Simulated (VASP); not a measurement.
# CrMo3 (Pm-3m) in VASP: further runs

CrMo3 is run at these levels: PBEsol; tasks: single point.

Everything below comes from runs of VASP 6.6.1. Logs are shortened: lines on timing, memory, paths and dates and some standing lists are left out, and cuts for length are marked.

## Step 1: The cell of the first run

Symmetry: Pm-3m, No. 221, cubic system. Conventional cell: a = 3.878 Å, b = 3.878 Å, c = 3.878 Å, α = 90.00°, β = 90.00°, γ = 90.00°. Mo (site symmetry 4/mmm) has 8 Mo at 2.74 Å and 4 Cr at 2.74 Å within 3.6 Å. Within 3.6 Å of Cr (site symmetry m-3m) lie 12 Mo at 2.74 Å.

## Step 2: Single point, PBEsol, collinear spin, ferromagnetic start

INCAR

```
SYSTEM = CrMo3
PREC     = Accurate       ! precision mode
ENCUT    = 520            ! plane-wave cutoff, eV
EDIFF    = 1E-6           ! SCF threshold, eV
ISMEAR   = 0              ! smearing method
SIGMA    = 0.1            ! smearing width, eV
LREAL    = .False.        ! projectors in reciprocal space
LASPH    = .True.         ! aspherical terms in the spheres
NELM     = 150            ! most SCF steps
ALGO     = Fast           ! electronic algorithm
ISIF     = 2              ! what is computed and relaxed
LWAVE    = .False.        ! write WAVECAR
LCHARG   = .True.         ! write CHGCAR
ISPIN    = 2              ! spin polarisation
MAGMOM   = 0.19 0.19 0.19 2.33 ! initial moments
LORBIT   = 11             ! projections on sites
NUPDOWN  = 3.0            ! fixed moment
LMAXMIX  = 4              ! l up to which the mixer works
GGA      = PS             ! functional
LELF     = .True.         ! ELF
LVHAR    = .True.       
NBANDS   = 39             ! bands
```

KPOINTS

```
regular mesh
0
Gamma
  12 12 12
  0 0 0
```

POSCAR

```
CrMo3
1.0
    3.8784800205      0.0000000000      0.0000000000
    0.0000000000      3.8784800205      0.0000000000
    0.0000000000      0.0000000000      3.8784800205
Mo Cr
3 1
Direct
    0.0000000000      0.5000000000      0.5000000000
    0.5000000000      0.0000000000      0.5000000000
    0.5000000000      0.5000000000      0.0000000000
    0.0000000000      0.0000000000      0.0000000000
```

Potentials or basis: VASP PAW PBE potentials, release 64 (Mo_sv, Cr_pv).

Started as:

```console
cat potpaw_PBE.64/Mo_sv/POTCAR potpaw_PBE.64/Cr_pv/POTCAR > POTCAR
mpirun -np 1 vasp_std > vasp.out
```

OUTCAR:

```text
SYSTEM = CrMo3
   PREC = Accurate
   ENCUT = 520
   EDIFF = 1E-6
   ISMEAR = 0
   LREAL = .False.
   LASPH = .True.
   NELM = 150
   ISIF = 2
   ISPIN = 2
   LORBIT = 11
   NUPDOWN = 3.0
   GGA = PS

 ion  position               nearest neighbor table
   1  0.000  0.500  0.500-   2 2.74   3 2.74   4 2.74   3 2.74   4 2.74   2 2.74   4 2.74   4 2.74
                             2 2.74   3 2.74   3 2.74   2 2.74
   2  0.500  0.000  0.500-   1 2.74   3 2.74   4 2.74   3 2.74   4 2.74   1 2.74   3 2.74   3 2.74
                             1 2.74   4 2.74   4 2.74   1 2.74
   3  0.500  0.500  0.000-   1 2.74   2 2.74   4 2.74   1 2.74   2 2.74   2 2.74   4 2.74   2 2.74
                             1 2.74   4 2.74   1 2.74   4 2.74
   4  0.000  0.000  0.000-   1 2.74   2 2.74   3 2.74   1 2.74   2 2.74   1 2.74   3 2.74   1 2.74
                             2 2.74   3 2.74   2 2.74   3 2.74

  LATTYP: Found a simple cubic cell.
 ALAT       =     3.8784800205

  Lattice vectors:

 A1 = (   3.8784800205,   0.0000000000,   0.0000000000)
 A2 = (   0.0000000000,   3.8784800205,   0.0000000000)
 A3 = (   0.0000000000,   0.0000000000,   3.8784800205)

Analysis of symmetry for initial positions (statically):
=====================================================================
 Subroutine PRICEL returns:
 Original cell was already a primitive cell.

 Routine SETGRP: Setting up the symmetry group for a
 simple cubic supercell.

 Subroutine GETGRP returns: Found 48 space group operations
 (whereof 48 operations were pure point group operations)
 out of a pool of 48 trial point group operations.

The static configuration has the point symmetry O_h .

Analysis of symmetry for dynamics (positions and initial velocities):
=====================================================================
 Subroutine PRICEL returns:
 Original cell was already a primitive cell.

 Routine SETGRP: Setting up the symmetry group for a
 simple cubic supercell.

 Subroutine GETGRP returns: Found 48 space group operations
 (whereof 48 operations were pure point group operations)
 out of a pool of 48 trial point group operations.

The dynamic configuration has the point symmetry O_h .

Analysis of structural, dynamic, and magnetic symmetry:
=====================================================================
 Subroutine PRICEL returns:
 Original cell was already a primitive cell.

 Routine SETGRP: Setting up the symmetry group for a
 simple cubic supercell.

 Subroutine GETGRP returns: Found 48 space group operations
 (whereof 48 operations were pure point group operations)
 out of a pool of 48 trial point group operations.

The overall configuration has the point symmetry O_h .

 Subroutine INISYM returns: Found 48 space group operations
 (whereof 48 operations are pure point group operations),
 and found     1 'primitive' translations

----------------------------------------------------------------------------------------

                                     Primitive cell

  volume of cell :      58.3425

  direct lattice vectors                    reciprocal lattice vectors
     3.878480021  0.000000000  0.000000000     0.257832964  0.000000000  0.000000000
     0.000000000  3.878480021  0.000000000     0.000000000  0.257832964  0.000000000
     0.000000000  0.000000000  3.878480021     0.000000000  0.000000000  0.257832964

  length of vectors
     3.878480021  3.878480021  3.878480021     0.257832964  0.257832964  0.257832964

  position of ions in fractional coordinates (direct lattice)
     0.000000000  0.500000000  0.500000000
     0.500000000  0.000000000  0.500000000
     0.500000000  0.500000000  0.000000000
     0.000000000  0.000000000  0.000000000

  ion indices of the primitive-cell ions
   primitive index   ion index
                 1           1
                 2           2
                 3           3
                 4           4

----------------------------------------------------------------------------------------

 KPOINTS: regular mesh

Automatic generation of k-mesh.
 Grid dimensions read from file:
 generate k-points for:   12   12   12

 Generating k-lattice:

  Cartesian coordinates                     Fractional coordinates (reciprocal lattice)
     0.021486080  0.000000000  0.000000000     0.083333333  0.000000000  0.000000000
     0.000000000  0.021486080  0.000000000     0.000000000  0.083333333  0.000000000
     0.000000000  0.000000000  0.021486080     0.000000000  0.000000000  0.083333333

  Length of vectors
     0.021486080  0.021486080  0.021486080

  Shift w.r.t. Gamma in fractional coordinates (k-lattice)
     0.000000000  0.000000000  0.000000000

 Subroutine IBZKPT returns following result:
 ===========================================

 Found     84 irreducible k-points:

 Following reciprocal coordinates:
            Coordinates               Weight
  0.000000  0.000000  0.000000      1.000000
  0.083333  0.000000  0.000000      6.000000
  0.166667  0.000000  0.000000      6.000000
  0.250000  0.000000  0.000000      6.000000
  0.333333  0.000000  0.000000      6.000000
  0.416667  0.000000  0.000000      6.000000
[... 16 lines left out ...]
  0.333333  0.333333  0.000000     12.000000
  0.416667  0.333333  0.000000     24.000000
 [... further k-points ...]
   k-points           NKPTS =     84   k-points in BZ     NKDIM =     84   number of bands    NBANDS=     39
   number of dos      NEDOS =    301   number of ions     NIONS =      4
   total plane-waves  NPLWV =  27000
   dimension x,y,z NGX =    30 NGY =   30 NGZ =   30
   dimension x,y,z NGXF=    60 NGYF=   60 NGZF=   60
   ions per type =               3   1
   NGX,Y,Z   is equivalent  to a cutoff of  12.86, 12.86, 12.86 a.u.
   NGXF,Y,Z  is equivalent  to a cutoff of  25.72, 25.72, 25.72 a.u.
 SYSTEM =  CrMo3
   PREC   = accura    normal or accurate (medium, high low for compatibility)
   ISTART =      0    job   : 0-new  1-cont  2-samecut
   ICHARG =      2    charge: 1-file 2-atom 10-const
   ISPIN  =      2    spin polarized calculation?
   LNONCOLLINEAR =      F non collinear calculations
   LSORBIT =      F    spin-orbit coupling
   LASPH  =      T    aspherical Exc in radial PAW
   ENCUT  =  520.0 eV  38.22 Ry    6.18 a.u.   7.21  7.21  7.21*2*pi/ulx,y,z
   NELM   =    150;   NELMIN=  2; NELMDL= -5     # of ELM steps
   EDIFF  = 0.1E-05   stopping-criterion for ELM
   LREAL  =      F    real-space projection
   EDIFFG = 0.1E-04   stopping-criterion for IOM
   NSW    =      0    number of steps for IOM
   IBRION =     -1    ionic relax: 0-MD 1-quasi-New 2-CG
   NFREE  =      0    steps in history (QN), initial steepest desc. (CG)
   ISIF   =      2    stress and relaxation
   ISYM   =      2    0-nonsym 1-usesym 2-fastsym
   POTIM  = 0.5000    time-step for ionic-motion
   TEBEG  =    0.0;   TEEND  =   0.0 temperature during run
   PSTRESS=    0.0 pullay stress
   NELECT =      54.0000    total number of electrons
   NUPDOWN=       3.0000    fix difference up-down
   EMIN   =  10.00;   EMAX   =-10.00  energy-range for DOS
   EFERMI =   0.00;   METHOD = LEGACY
   ISMEAR =     0;   SIGMA  =   0.10  broadening in eV -4-tet -1-fermi 0-gaus
   EFERMI_NEDOS =   21; number of points for ismear=-14 and -15
   IALGO  =     68    algorithm
   IMIX   =      4    mixing-type and parameters
     AMIX     =   0.40;   BMIX     =  1.00
     AMIX_MAG =   1.60;   BMIX_MAG =  1.00
  volume/ion in A,a.u.               =      14.59        98.43
  Fermi-wavevector in a.u.,A,eV,Ry     =   1.595430  3.014926 34.632244  2.545398
  Thomas-Fermi vector in A             =   2.693350
   LORBIT       =     11    0 simple, 1 ext, 2 COOP (PROOUT), +10 PAW based schemes
   GGA     = PS    functional components
   LHFCALC =     F    Hartree Fock is set to
   AEXX    =    0.0000 exact exchange contribution
   IVDW    =     0    specifies the selected vdW correction
   LEPSILON=     F    determine dielectric tensor
   LRPA    =     F    only Hartree local field effects (RPA)
 spin polarized calculation
 RMM-DIIS sequential band-by-band and
 Gauss-broadening in eV      SIGMA  =   0.10
  energy-cutoff  :      520.00
  volume of cell :       58.34
 maximum number of plane-waves:      1596
 NGX is ok and might be reduce to    30

 number of electron      53.9999981 magnetization       3.0000047

 Free energy of the ion-electron system (eV)
  ---------------------------------------------------
  ext. energy  EPLUGINS =         0.00000000
  ---------------------------------------------------
  free energy    TOTEN  =       -43.57520035 eV

  energy without entropy =      -43.54422776  energy(sigma->0) =      -43.55971405

 E-fermi :  11.7811     XC(G=0): -13.5636

 val. band max:       12.0438458896   @ k =   0.5000   0.2500   0.0833
 cond. band min:      11.7812336939   @ k =   0.1667   0.0000   0.0000
 fundamental gap:     -0.2626121957
 Fermi energy:        12.0453488802

 spin component 1

 k-point     1 :       0.0000    0.0000    0.0000
  band No.  band energies     occupation
      1     -48.8004      1.00000
      2     -48.4732      1.00000
      3     -48.4732      1.00000
      4     -31.5830      1.00000
      5     -31.5830      1.00000
      6     -31.5830      1.00000
[... 997 lines left out ...]
     38      18.6067      0.00000
     39      19.3935      0.00000

 [... further k-points ...]

 spin component 2

 k-point     1 :       0.0000    0.0000    0.0000
  band No.  band energies     occupation
      1     -48.6900      1.00000
      2     -48.3639      1.00000
      3     -48.3639      1.00000
      4     -29.4918      1.00000
      5     -29.4918      1.00000
      6     -29.4918      1.00000
[... 997 lines left out ...]
     38      18.9044      0.00000
     39      19.7919      0.00000

 [... further k-points ...]

------------------------ aborting loop because EDIFF is reached ----------------------------------------

  FORCE on cell =-STRESS in cart. coord.  units (eV):
  Direction    XX          YY          ZZ          XY          YZ          ZX
  --------------------------------------------------------------------------------------
  -------------------------------------------------------------------------------------
  Total        1.7650823      1.7650823      1.7650823      0.0000000      0.0000000     -0.0000000
  in kB       48.4719931     48.4719931     48.4719931      0.0000000      0.0000000     -0.0000000
  external PRESSURE =      48.4719931 kB  Pullay stress =       0.0000000 kB

 VOLUME and BASIS-vectors are now :
 -----------------------------------------------------------------------------
  energy-cutoff  :      520.00
  volume of cell :       58.34
      direct lattice vectors                 reciprocal lattice vectors
     3.878480021  0.000000000  0.000000000     0.257832964  0.000000000  0.000000000
     0.000000000  3.878480021  0.000000000     0.000000000  0.257832964  0.000000000
     0.000000000  0.000000000  3.878480021     0.000000000  0.000000000  0.257832964

 POSITION                                       TOTAL-FORCE (eV/Angst)
 -----------------------------------------------------------------------------------
      0.00000      1.93924      1.93924         0.000000      0.000000      0.000000
      1.93924      0.00000      1.93924         0.000000      0.000000      0.000000
      1.93924      1.93924      0.00000         0.000000      0.000000      0.000000
      0.00000      0.00000      0.00000         0.000000      0.000000      0.000000
 -----------------------------------------------------------------------------------
    total drift:                                0.000000      0.000000     -0.000000

  FREE ENERGIE OF THE ION-ELECTRON SYSTEM (eV)
  ---------------------------------------------------
  free  energy   TOTEN  =       -43.5752003485 eV

  energy  without entropy=      -43.5442277580  energy(sigma->0) =      -43.55971405

 total charge

# of ion       s       p       d       tot
------------------------------------------
    1        2.405   6.190   4.009  12.604
    2        2.405   6.190   4.009  12.604
    3        2.405   6.190   4.009  12.604
    4        0.398   6.358   4.138  10.894
--------------------------------------------------
tot          7.613  24.929  16.164  48.706

 magnetization (x)

# of ion       s       p       d       tot
------------------------------------------
    1       -0.002   0.021   0.160   0.180
    2       -0.002   0.021   0.160   0.180
    3       -0.002   0.021   0.160   0.180
    4        0.027   0.052   2.078   2.158
--------------------------------------------------
tot          0.022   0.116   2.559   2.697
```

It took 8.8 min on 1 thread of Intel Xeon 8481C, shared host; peak memory 0.38 GiB.

What came out:

```
Free energy                                           : -43.5752 eV
Pressure                                              : 4.8 GPa
Net moment                                            : 3.00 μB per cell
Site moments                                          : Mo +0.18; Cr +2.16 μB
Valence electrons inside the program's atomic spheres : Mo 12.60; Cr 10.89
```

Caveat: the cell stands under pressure; the PAW data sets were made with another functional, which shifts forces and pressure a little; the total moment is fixed, so each spin has its own Fermi level and the state may be an excited one.

## Step 3: Single point, PBEsol, collinear spin, ferromagnetic start

INCAR

```
PREC = Accurate ; ENCUT = 520
EDIFF = 1E-6 ; ISMEAR = 0
SIGMA = 0.1 ; LREAL = False
LASPH = True ; NELM = 150
ALGO = Fast ; ISIF = 2
LWAVE = False ; LCHARG = False
ISPIN = 2 ; MAGMOM = 0.34 0.34 0.34 2.78
LORBIT = 11 ; NUPDOWN = 4.0
LMAXMIX = 4 ; GGA = PS
NBANDS = 39
```

KPOINTS

```
regular mesh
0
Gamma
  12 12 12
```

POSCAR is that of step 2.

Potentials or basis: VASP PAW PBE potentials, release 64 (Mo_sv, Cr_pv).

Started as:

```console
cat potpaw_PBE.64/Mo_sv/POTCAR potpaw_PBE.64/Cr_pv/POTCAR > POTCAR
mpirun -np 1 vasp_std > vasp.out
```

It took 6.9 min on 1 thread of Intel Xeon Platinum 8259CL at 2.50GHz (Skylake/Cascade Lake), shared host; peak memory 0.37 GiB.

The run converged. Its results:

```
Free energy                                           : -43.3948 eV
Pressure                                              : 7.0 GPa
Net moment                                            : 4.00 μB per cell
Site moments                                          : Mo +0.33; Cr +2.57 μB
Valence electrons inside the program's atomic spheres : Mo 12.61; Cr 10.89
```

Caveat: the cell stands under pressure; the PAW data sets were made with another functional, which shifts forces and pressure a little; the total moment is fixed, so each spin has its own Fermi level and the state may be an excited one.
